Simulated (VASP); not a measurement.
# BaTiO3 (Amm2) in VASP: single point with LDA

Aim: the single point of BaTiO3 with LDA.

Everything below comes from runs of VASP 6.6.1. Logs are shortened: lines on timing, memory, paths and dates and some standing lists are left out, and cuts for length are marked.

## Step 1: The cell of the first run

The structure is orthorhombic, space group Amm2 (No. 38). The conventional cell has a = 3.964 Å, b = 5.716 Å, c = 5.748 Å, α = 90.00°, β = 90.00°, γ = 90.00°. Ba (site symmetry mm2) has 12 O at 2.75 to 3.00 Å and 8 Ti at 3.42 to 3.56 Å within 3.6 Å. Ti (site symmetry mm2) has 6 O at 1.84 to 2.22 Å within 2.4 Å. Within 2.4 Å of O (site symmetry m) lie 2 Ti at 1.84 to 2.22 Å. Within 2.6 Å of O (site symmetry mm2) lie 2 Ti at 1.99 Å.

## Step 2: Single point, LDA (strained cell)

File INCAR:

```
SYSTEM = BaTiO3
ALGO = Normal
EDIFF = 1E-6
ENCUT = 600
GGA_COMPAT = .False.
ISIF = 2
ISMEAR = 0
LASPH = .True.
LCHARG = .False.
LREAL = .False.
LWAVE = .False.
NBANDS = 28
NELM = 120
PREC = Accurate
SIGMA = 0.02
```

File KPOINTS:

```
k-points
0
Gamma
  6 6 6
  0 0 0
```

File POSCAR:

```
BaTiO3
1.0
    3.9640204731      0.0000000000      0.0000000000
    0.0000000000      2.8580141694      2.8741034821
    0.0000000000     -2.8580141694      2.8741034821
Ba Ti O
1 1 3
Direct
    0.0000000000      0.0075703411      0.0075703411
    0.5000000000      0.5218637095      0.5218637095
    0.5000000000      0.9750659196      0.4895571179
    0.5000000000      0.4895571179      0.9750659196
    0.0000000000      0.4858429119      0.4858429119
```

Potentials or basis: VASP PAW LDA potentials, release 64 (Ba_sv, Ti_sv, O).

On the command line:

```bash
cat potpaw_LDA.64/Ba_sv/POTCAR potpaw_LDA.64/Ti_sv/POTCAR potpaw_LDA.64/O/POTCAR > POTCAR
mpirun -np 1 vasp_std > vasp.out
```

OUTCAR:

```text
SYSTEM = BaTiO3
   EDIFF = 1E-6
   ENCUT = 600
   ISIF = 2
   ISMEAR = 0
   LASPH = .True.
   LREAL = .False.
   NELM = 120
   PREC = Accurate

 ion  position               nearest neighbor table
   1  0.000  0.008  0.008-   5 2.75   4 2.79   3 2.79   3 2.79   4 2.79   5 2.86   5 2.86   4 2.89
                             3 2.89   3 2.89   4 2.89   5 3.00   2 3.42   2 3.42   2 3.48   2 3.48
   2  0.500  0.522  0.522-   3 1.84   4 1.84   5 1.99   5 1.99   3 2.22   4 2.22   1 3.42   1 3.42
                             1 3.48   1 3.48   1 3.48   1 3.48   1 3.56   1 3.56
   3  0.500  0.975  0.490-   2 1.84   2 2.22   1 2.79   1 2.79   1 2.89   1 2.89
   4  0.500  0.490  0.975-   2 1.84   2 2.22   1 2.79   1 2.79   1 2.89   1 2.89
   5  0.000  0.486  0.486-   2 1.99   2 1.99   1 2.75   1 2.86   1 2.86   1 3.00

  LATTYP: Found a base centered orthorhombic cell.
 ALAT       =     5.7160283388
 B/A-ratio  =     1.0056295427
 C/A-ratio  =     0.6934920959

  Lattice vectors:

 A1 = (   0.0000000000,   2.8580141694,  -2.8741034821)
 A2 = (   0.0000000000,   2.8580141694,   2.8741034821)
 A3 = (   3.9640204731,   0.0000000000,   0.0000000000)

Analysis of symmetry for initial positions (statically):
=====================================================================
 Subroutine PRICEL returns:
 Original cell was already a primitive cell.

 Routine SETGRP: Setting up the symmetry group for a
 base centered orthorhombic supercell.

 Subroutine GETGRP returns: Found  4 space group operations
 (whereof  4 operations were pure point group operations)
 out of a pool of  8 trial point group operations.

The static configuration has the point symmetry C_2v.

Analysis of symmetry for dynamics (positions and initial velocities):
=====================================================================
 Subroutine PRICEL returns:
 Original cell was already a primitive cell.

 Routine SETGRP: Setting up the symmetry group for a
 base centered orthorhombic supercell.

 Subroutine GETGRP returns: Found  4 space group operations
 (whereof  4 operations were pure point group operations)
 out of a pool of  8 trial point group operations.

The dynamic configuration has the point symmetry C_2v.

 Subroutine INISYM returns: Found  4 space group operations
 (whereof  4 operations are pure point group operations),
 and found     1 'primitive' translations

[... 93 lines left out ...]
   ICHARG =      2    charge: 1-file 2-atom 10-const
   ISPIN  =      1    spin polarized calculation?
   LNONCOLLINEAR =      F non collinear calculations
   LSORBIT =      F    spin-orbit coupling
   LASPH  =      T    aspherical Exc in radial PAW
   ENCUT  =  600.0 eV  44.10 Ry    6.64 a.u.   7.92  8.10  8.10*2*pi/ulx,y,z
   NELM   =    120;   NELMIN=  2; NELMDL= -5     # of ELM steps
   EDIFF  = 0.1E-05   stopping-criterion for ELM
   LREAL  =      F    real-space projection
   EDIFFG = 0.1E-04   stopping-criterion for IOM
   NSW    =      0    number of steps for IOM
   IBRION =     -1    ionic relax: 0-MD 1-quasi-New 2-CG
   NFREE  =      0    steps in history (QN), initial steepest desc. (CG)
   ISIF   =      2    stress and relaxation
   ISYM   =      2    0-nonsym 1-usesym 2-fastsym
   POTIM  = 0.5000    time-step for ionic-motion
   TEBEG  =    0.0;   TEEND  =   0.0 temperature during run
   PSTRESS=    0.0 pullay stress
   NELECT =      40.0000    total number of electrons
   NUPDOWN=      -1.0000    fix difference up-down
   EMIN   =  10.00;   EMAX   =-10.00  energy-range for DOS
   EFERMI =   0.00;   METHOD = LEGACY
   ISMEAR =     0;   SIGMA  =   0.02  broadening in eV -4-tet -1-fermi 0-gaus
   EFERMI_NEDOS =   21; number of points for ismear=-14 and -15
   IALGO  =     38    algorithm
   IMIX   =      4    mixing-type and parameters
     AMIX     =   0.40;   BMIX     =  1.00
     AMIX_MAG =   1.60;   BMIX_MAG =  1.00
  volume/ion in A,a.u.               =      13.02        87.89
  Fermi-wavevector in a.u.,A,eV,Ry     =   1.391609  2.629760 26.348716  1.936576
  Thomas-Fermi vector in A             =   2.515432
   LORBIT       =      0    0 simple, 1 ext, 2 COOP (PROOUT), +10 PAW based schemes
   GGA     = CA    functional components
   LHFCALC =     F    Hartree Fock is set to
   AEXX    =    0.0000 exact exchange contribution
   IVDW    =     0    specifies the selected vdW correction
   LEPSILON=     F    determine dielectric tensor
   LRPA    =     F    only Hartree local field effects (RPA)
 non-spin polarized calculation
 Gauss-broadening in eV      SIGMA  =   0.02
  energy-cutoff  :      600.00
  volume of cell :       65.12
 maximum number of plane-waves:      2224
 NGX is ok and might be reduce to    32

 number of electron      39.9999990 magnetization

 Free energy of the ion-electron system (eV)
  ---------------------------------------------------
  ext. energy  EPLUGINS =         0.00000000
  ---------------------------------------------------
  free energy    TOTEN  =       -44.11891750 eV

  energy without entropy =      -44.11891750  energy(sigma->0) =      -44.11891750

 E-fermi :   3.4906     XC(G=0): -11.6368

 val. band max:        3.3926657017   @ k =   0.5000   0.5000   0.5000
 cond. band min:       5.6191075385   @ k =   0.0000   0.0000   0.0000
 fundamental gap:      2.2264418367
 Fermi energy:         3.4906413428

 k-point     1 :       0.0000    0.0000    0.0000
  band No.  band energies     occupation
      1     -52.1921      2.00000
      2     -28.8857      2.00000
      3     -28.8752      2.00000
      4     -28.8011      2.00000
      5     -21.3436      2.00000
      6     -13.1398      2.00000
[... 733 lines left out ...]
     27      11.4318      0.00000
     28      11.8478      0.00000

 [... further k-points ...]
[... 5 lines left out ...]
  --------------------------------------------------------------------------------------
  -------------------------------------------------------------------------------------
  Total       -2.4102759     -2.0288777     -1.9685989      0.0000000      0.0000000      0.0000000
  in kB      -59.2986336    -49.9153121    -48.4323069      0.0000000      0.0000000      0.0000000
  external PRESSURE =     -52.5487509 kB  Pullay stress =       0.0000000 kB

 VOLUME and BASIS-vectors are now :
 -----------------------------------------------------------------------------
  energy-cutoff  :      600.00
  volume of cell :       65.12
      direct lattice vectors                 reciprocal lattice vectors
     3.964020473  0.000000000  0.000000000     0.252269131  0.000000000  0.000000000
     0.000000000  2.858014169  2.874103482     0.000000000  0.174946648  0.173967292
     0.000000000 -2.858014169  2.874103482     0.000000000 -0.174946648  0.173967292

 POSITION                                       TOTAL-FORCE (eV/Angst)
 -----------------------------------------------------------------------------------
      0.00000      0.00000      0.04352         0.000000      0.000000     -0.050995
      1.98201      0.00000      2.99978         0.000000      0.000000     -0.127030
      1.98201      1.38759      4.20948         0.000000      0.054331      0.076391
      1.98201     -1.38759      4.20948         0.000000     -0.054331      0.076391
      0.00000      0.00000      2.79273         0.000000      0.000000      0.025242
 -----------------------------------------------------------------------------------
    total drift:                                0.000000      0.000000     -0.001254

  FREE ENERGIE OF THE ION-ELECTRON SYSTEM (eV)
  ---------------------------------------------------
  free  energy   TOTEN  =       -44.1189174996 eV

  energy  without entropy=      -44.1189174996  energy(sigma->0) =      -44.11891750
```

Wall time 71 s (1 thread of Intel Xeon 8481C, shared host); peak memory 0.24 GiB.

Results:

- Free energy: -44.1189 eV
- Pressure: -5.3 GPa
- Largest force: 0.127 eV/Å
- Band gap on the k mesh: 2.23 eV (least direct gap 2.70 eV)

Forces on the atoms (eV/Å):
```
Ba   0.000  0.000 -0.051
Ti   0.000  0.000 -0.127
O    0.000  0.054  0.076
O    0.000 -0.054  0.076
O    0.000  0.000  0.025
```

Stress tensor (GPa, compression positive):
```
-5.93  0.00  0.00
 0.00 -4.99  0.00
 0.00  0.00 -4.84
```

Levels at points of the mesh, in eV from the valence-band top:
```csv
k point,band 16,band 17,band 18,band 19,band 20,band 21,band 22,band 23,band 24,band 25
"(0.00, 0.00, 0.00)",-1.43,-1.16,-0.64,-0.57,-0.47,2.23,2.49,2.58,4.47,4.54
"(0.50, 0.00, 0.00)",-2.24,-1.71,-1.53,-1.30,-1.14,2.68,3.65,3.88,4.45,5.85
"(0.00, 0.50, 0.00)",-1.94,-1.90,-1.72,-1.02,-0.81,2.47,3.74,3.77,4.45,6.12
"(0.50, 0.50, 0.00)",-2.71,-1.71,-0.97,-0.93,-0.09,3.79,3.80,4.12,4.84,7.63
"(0.00, 0.50, 0.50)",-2.77,-1.62,-0.93,-0.84,-0.30,3.74,3.80,4.03,5.21,7.57
"(0.50, 0.50, 0.50)",-2.43,-2.42,-0.23,-0.03,0.00,4.24,4.30,4.43,6.32,6.50
```

Caveat: the cell differs from its parent crystal (strained cell); the cell stands under tension; spin-orbit coupling is left out, which moves the levels of the heavy elements. A k mesh can miss the band edges.
